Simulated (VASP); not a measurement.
# Ge in VASP: further runs, part 2 of 2

VASP 6.6.1. Earlier steps stand in the parts before.

**5. Single point, LDA**

This run uses another cell than the first one.

File INCAR:

```
  PREC = Accurate
  ENCUT = 410
  EDIFF = 1E-6
  ISMEAR = 0
  SIGMA = 0.1
  LREAL = F
  LASPH = T
  NELM = 120
  ALGO = Normal
  ISIF = 2
  LWAVE = F
  LCHARG = F
  LDIPOL = T
  IDIPOL = 3
  DIPOL = 0.5 0.5 0.500
  NBANDS = 21
  GGA_COMPAT = F
  NELMDL = -8
```

File KPOINTS:

```
Automatic mesh
0
Gamma
  12 12 1
```

File POSCAR:

```
Ge
1.0
    3.8950000000      0.0000000000      0.0000000000
   -1.9475000000      3.3731689477      0.0000000000
    0.0000000000      0.0000000000     28.0000000000
Ge
2
Direct
    0.3333333333      0.6666666667      0.5178571429
    0.6666666667      0.3333333333      0.4821428571
```

Potentials or basis: VASP PAW LDA potentials, release 64 (Ge_d).

Command:

```sh
cat potpaw_LDA.64/Ge_d/POTCAR > POTCAR
mpirun -np 1 vasp_std > vasp.out
```

OUTCAR:

```text
PREC = Accurate
   ENCUT = 410
   EDIFF = 1E-6
   ISMEAR = 0
   LREAL = F
   LASPH = T
   NELM = 120
   ISIF = 2
   NELMDL = -8

 ion  position               nearest neighbor table
   1  0.333  0.667  0.518-   2 2.46   2 2.46   2 2.46
   2  0.667  0.333  0.482-   1 2.46   1 2.46   1 2.46

  LATTYP: Found a hexagonal cell.
 ALAT       =     3.8950000000
 C/A-ratio  =     7.1887034660

  Lattice vectors:

 A1 = (   3.8950000000,   0.0000000000,   0.0000000000)
 A2 = (  -1.9475000000,   3.3731689477,   0.0000000000)
 A3 = (   0.0000000000,   0.0000000000,  28.0000000000)

Analysis of symmetry for initial positions (statically):
=====================================================================
 Subroutine PRICEL returns:
 Original cell was already a primitive cell.

 Routine SETGRP: Setting up the symmetry group for a
 hexagonal supercell.

 Subroutine GETGRP returns: Found 12 space group operations
 (whereof 12 operations were pure point group operations)
 out of a pool of 24 trial point group operations.

The static configuration has the point symmetry D_3d.

[... 156 lines left out ...]

 E-fermi :  -3.3310     XC(G=0):  -1.7892

 val. band max:       -3.5722085954   @ k =   0.0833   0.0833   0.0000
 cond. band min:      -3.3058696088   @ k =   0.3333   0.2500   0.0000
 fundamental gap:      0.2663389866
 Fermi energy:        -3.3309611421

 k-point     1 :       0.0000    0.0000    0.0000
  band No.  band energies     occupation
      1     -27.8800      2.00000
      2     -27.8800      2.00000
      3     -27.7950      2.00000
      4     -27.7908      2.00000
      5     -27.7908      2.00000
      6     -27.7473      2.00000
[... 445 lines left out ...]
     20       4.3568      0.00000
     21       4.3568      0.00000

------------------------ aborting loop because EDIFF is reached ----------------------------------------

 vacuum level on the upper side and lower side of the slab       (xc-potential included)        -0.007        -0.007

  FORCE on cell =-STRESS in cart. coord.  units (eV):
  Direction    XX          YY          ZZ          XY          YZ          ZX
  --------------------------------------------------------------------------------------
  -------------------------------------------------------------------------------------
  Total       -0.6125831     -0.6125831     -1.3997574      0.0000000     -0.0000000     -0.0000000
  in kB       -2.6679149     -2.6679149     -6.0962080      0.0000000     -0.0000000     -0.0000000
  external PRESSURE =      -3.8106793 kB  Pullay stress =       0.0000000 kB

 VOLUME and BASIS-vectors are now :
 -----------------------------------------------------------------------------
  energy-cutoff  :      410.00
  volume of cell :      367.88
      direct lattice vectors                 reciprocal lattice vectors
     3.895000000  0.000000000  0.000000000     0.256739409  0.148228567  0.000000000
    -1.947500000  3.373168948  0.000000000     0.000000000  0.296457134  0.000000000
     0.000000000  0.000000000 28.000000000     0.000000000  0.000000000  0.035714286

 POSITION                                       TOTAL-FORCE (eV/Angst)
 -----------------------------------------------------------------------------------
     -0.00000      2.24878     14.50000         0.000000     -0.000000     -1.291725
      1.94750      1.12439     13.50000        -0.000000      0.000000      1.291725
 -----------------------------------------------------------------------------------
    total drift:                                0.000000      0.000000      0.000000

  FREE ENERGIE OF THE ION-ELECTRON SYSTEM (eV)
  ---------------------------------------------------
  free  energy   TOTEN  =        -8.9128837998 eV

  energy  without entropy=       -8.9059699608  energy(sigma->0) =       -8.90942688

 vacuum level on the upper side and lower side of the slab         1.073         1.073
```

OSZICAR:

```text
N       E                     dE             d eps       ncg     rms          rms(c)
DAV:   1     0.146356009623E+03    0.14636E+03   -0.13059E+04   950   0.116E+03
DAV:   2     0.628878372108E+01   -0.14007E+03   -0.13701E+03  1119   0.243E+02
DAV:   3    -0.847575503830E+01   -0.14765E+02   -0.14676E+02  1004   0.102E+02
DAV:   4    -0.918432163170E+01   -0.70857E+00   -0.70786E+00  1010   0.252E+01
[... 16 lines left out ...]
DAV:  21    -0.891286898988E+01   -0.30497E-04   -0.24964E-06   798   0.137E-02    0.107E-03
DAV:  22    -0.891287741182E+01   -0.84219E-05   -0.46267E-07   822   0.682E-03    0.701E-04
DAV:  23    -0.891288138284E+01   -0.39710E-05   -0.15217E-07   793   0.195E-03    0.288E-04
DAV:  24    -0.891288343530E+01   -0.20525E-05   -0.51807E-08   775   0.152E-03    0.241E-04
DAV:  25    -0.891288379984E+01   -0.36454E-06   -0.11993E-08   701   0.137E-03
   1 F= -.89128838E+01 E0= -.89094269E+01  d E =-.691384E-02
```

stdout:

```text
POSCAR found type information on POSCAR Ge
 POSCAR found :  1 types and       2 ions
 scaLAPACK will be used
 LDA part: xc-table for (Slater(with rela. corr.)+CA(PZ))
 , standard interpolation
 POSCAR, INCAR and KPOINTS ok, starting setup
 FFT: planning ... GRIDC
 FFT: planning ... GRID_SOFT
 FFT: planning ... GRID
 WAVECAR not read
 entering main loop
```

Wall time 3.4 min (1 thread of Intel Xeon 8481C, shared host); peak memory 0.33 GiB.

What came out:

* Free energy: -8.9129 eV
* Largest force: 1.292 eV/Å
* Band gap on the k mesh: zero (bands 14 and 15 overlap by 0.78 eV)

Forces on the atoms (eV/Å):
```
Ge   0.000  0.000 -1.292
Ge   0.000  0.000  1.292
```

Levels at points of the mesh, in eV from the Fermi level:
```
           k point  band 11  band 12  band 13  band 14  band 15  band 16  band 17  band 18
(0.00, 0.00, 0.00)   -11.27    -4.37     0.34     0.34     1.26     1.81     4.19     4.25
(0.50, 0.00, 0.00)    -9.05    -7.20    -1.68    -1.37     0.10     2.23     4.64     6.12
```

**6. Single point, LDA**

This run uses another cell than the first one.

File INCAR:

```
SYSTEM = Ge
  PREC = Accurate
  ENCUT = 410
  EDIFF = 1E-6
  ISMEAR = 0
  SIGMA = 0.1
  LREAL = .FALSE.
  LASPH = .TRUE.
  NELM = 120
  ALGO = Normal
  ISIF = 2
  LWAVE = .FALSE.
  LCHARG = .FALSE.
  LDIPOL = .TRUE.
  IDIPOL = 3
  DIPOL = 0.5 0.5 0.500
  NBANDS = 21
  GGA_COMPAT = .FALSE.
  NELMDL = -8
```

File KPOINTS:

```
Automatic mesh
0
G
  12 12 1
  0 0 0
```

File POSCAR:

```
Ge
1.0
    4.0220000000      0.0000000000      0.0000000000
   -2.0110000000      3.4831541740      0.0000000000
    0.0000000000      0.0000000000     28.0000000000
Ge
2
Direct
    0.3333333333      0.6666666667      0.5076607143
    0.6666666667      0.3333333333      0.4923392857
```

Potentials or basis: VASP PAW LDA potentials, release 64 (Ge_d).

Command:

```sh
cat potpaw_LDA.64/Ge_d/POTCAR > POTCAR
mpirun -np 1 vasp_std > vasp.out
```

Run time: 3.7 min. Hardware: 1 thread of Intel Xeon 8481C, shared host; peak memory 0.33 GiB.

Results (log left out):

```yaml
Free_energy: -9.0960 eV
Largest_force: 0.404 eV/Å
Band_gap_on_the_k_mesh: zero (bands 14 and 15 overlap by 0.41 eV)
```

Forces in eV/Å, atoms in the order of the input:
```
Ge   0.000  0.000  0.404
Ge   0.000  0.000 -0.404
```

Levels at points of the mesh, in eV from the Fermi level:
```csv
k point,band 12,band 13,band 14,band 15,band 16,band 17
"(0.00, 0.00, 0.00)",-3.28,-1.11,-1.11,-0.36,2.79,3.53
"(0.50, 0.00, 0.00)",-7.98,-2.67,-1.07,0.80,0.93,5.78
```

**7. Summary**

| cell | gap on the mesh (eV) | largest force (eV/Å) |
| --- | --- | --- |
| a = 3.958, b = 3.958, c = 28.000 Å, angles 90.0, 90.0, 120.0°, 2 atoms, atomic positions A | none | 1.41 |
| a = 3.958, b = 3.958, c = 28.000 Å, angles 90.0, 90.0, 120.0°, 2 atoms, atomic positions B | none | 0.31 |
| a = 4.149, b = 4.149, c = 28.000 Å, angles 90.0, 90.0, 120.0°, 2 atoms, atomic positions C | none | 1.12 |
| a = 3.895, b = 3.895, c = 28.000 Å, angles 90.0, 90.0, 120.0°, 2 atoms, atomic positions A | none | 1.29 |
| a = 4.022, b = 4.022, c = 28.000 Å, angles 90.0, 90.0, 120.0°, 2 atoms, atomic positions D | none | 0.40 |

Alike in all rows: task single point; level LDA; potentials or basis VASP PAW LDA potentials, release 64 (Ge_d); no spin polarisation; k mesh 12 × 12 × 1; cutoff (eV) 410; smearing gaussian 0.1 eV.

Absolute energies hang on the potentials; compare differences alone.

The gap in the log of VASP goes by the Fermi energy; the results here count the filled bands.